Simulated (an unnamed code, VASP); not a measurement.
**Hf2Pd2Se2Br2O3 in VASP and in the unnamed code**

File INCAR:

```
PREC = Accurate
ENCUT = 520
EDIFF = 1E-6
ISMEAR = -1
SIGMA = 0.05
LREAL = False
LASPH = True
NELM = 100
ALGO = Normal
ISIF = 2
LWAVE = False
LCHARG = False
GGA = PE
NBANDS = 53
```

KPOINTS

```
Automatic mesh
0
Gamma
  4 4 2
```

POSCAR

```
Hf2Pd2Se2Br2O3
1.0
    5.7971301181      0.0000000000      0.0000000000
   -2.8985600260      5.0204603003      0.0000000000
    0.0000000000      0.0000000000      8.5819317117
Hf Pd Se Br O
2 2 2 2 3
Direct
    0.3333300000      0.6666700000      0.5420100000
    0.6666700000      0.3333300000      0.5420100000
    0.3333300000      0.6666700000      0.1288000000
    0.6666700000      0.3333300000      0.1288000000
    0.3333300000      0.6666700000      0.8557200000
    0.6666700000      0.3333300000      0.8557200000
    0.0000000000      0.0000000000      0.1389500000
    0.0000000000      0.0000000000      0.6538400000
    0.5000000000      0.0000000000      0.4296300000
    0.0000000000      0.5000000000      0.4296300000
    0.5000000000      0.5000000000      0.4296300000
```

Contents of input.yaml:

```yaml
crystal:
  lattice:
    - [5.7971301181, 0.0, 0.0]
    - [-2.898560026, 5.0204603003, 0.0]
    - [0.0, 0.0, 8.5819317117]
  atoms:
    - { symbol: Hf, position: [0.33333, 0.66667, 0.54201] }
    - { symbol: Hf, position: [0.66667, 0.33333, 0.54201] }
    - { symbol: Pd, position: [0.33333, 0.66667, 0.1288] }
    - { symbol: Pd, position: [0.66667, 0.33333, 0.1288] }
    - { symbol: Se, position: [0.33333, 0.66667, 0.85572] }
    - { symbol: Se, position: [0.66667, 0.33333, 0.85572] }
    - { symbol: Br, position: [0.0, 0.0, 0.13895] }
    - { symbol: Br, position: [0.0, 0.0, 0.65384] }
    - { symbol: O, position: [0.5, 0.0, 0.42963] }
    - { symbol: O, position: [0.0, 0.5, 0.42963] }
    - { symbol: O, position: [0.5, 0.5, 0.42963] }
kpoints:
  mp_grid: { grid: [4, 4, 2] }
scf:
  occupations: { method: fermi_dirac, width: 0.05 }
hamiltonian:
  xc: pbe
  pseudopotentials: { kind: all_electron, lapw: { basis_error: 0.003 } }
output:
  forces: true
  stress: true
  eigenvalues: true
```

Change from the starting cell: volume scaled by 1.02.

Alike in both runs: task single point; functional PBE; k mesh 4 × 4 × 2; occupations fermi-dirac, width 0.05 eV; no spin polarisation.

|  | VASP | unnamed code |
| --- | --- | --- |
| version | VASP 6.6.1 | unnamed code |
| potentials or method | VASP PAW PBE potentials, release 64 (Hf_pv, Pd, Se, Br, O), cutoff 520 eV | all-electron LAPW, scalar-relativistic |

VASP gave:

```
gap on the k mesh at the Fermi level (eV)                     : none
pressure (GPa)                                                : -2.0
traceless stress, the component that is largest in VASP (GPa) : -0.27
rms of the force components (eV/Å)                            : 0.220
```

What did the unnamed code give for the same quantities?

gap on the k mesh at the Fermi level (eV): none; pressure (GPa): -1.6; traceless stress, the component that is largest in VASP (GPa): -0.31; rms of the force components (eV/Å): 0.169.

Atom by atom the forces differ by 0.058 eV/Å (rms over components). A gap of «none» marks a metal or a gap that the smearing closes. The unnamed code ran all-electron here, and VASP with PAW potentials.

The k mesh is coarse, so the values compare programs but aren't converged. Spin-orbit coupling is off throughout. Noted on the unnamed code's run: the k mesh is thin for a metal, which can move the energy by tens of meV per atom.

How long it took:

- unnamed code: 54 s of wall time on 8 threads of an Intel Xeon Platinum 8375C (Ice Lake), started by `dft run input.yaml --threads 8 --pin off --max-ram 24576MiB --backend cpu --events-out ev --progress --plain --runs-dir out`.

Each run was timed once on a host shared with other jobs, which can slow it. A time includes anything else that the run computed. The unnamed code was a development build.
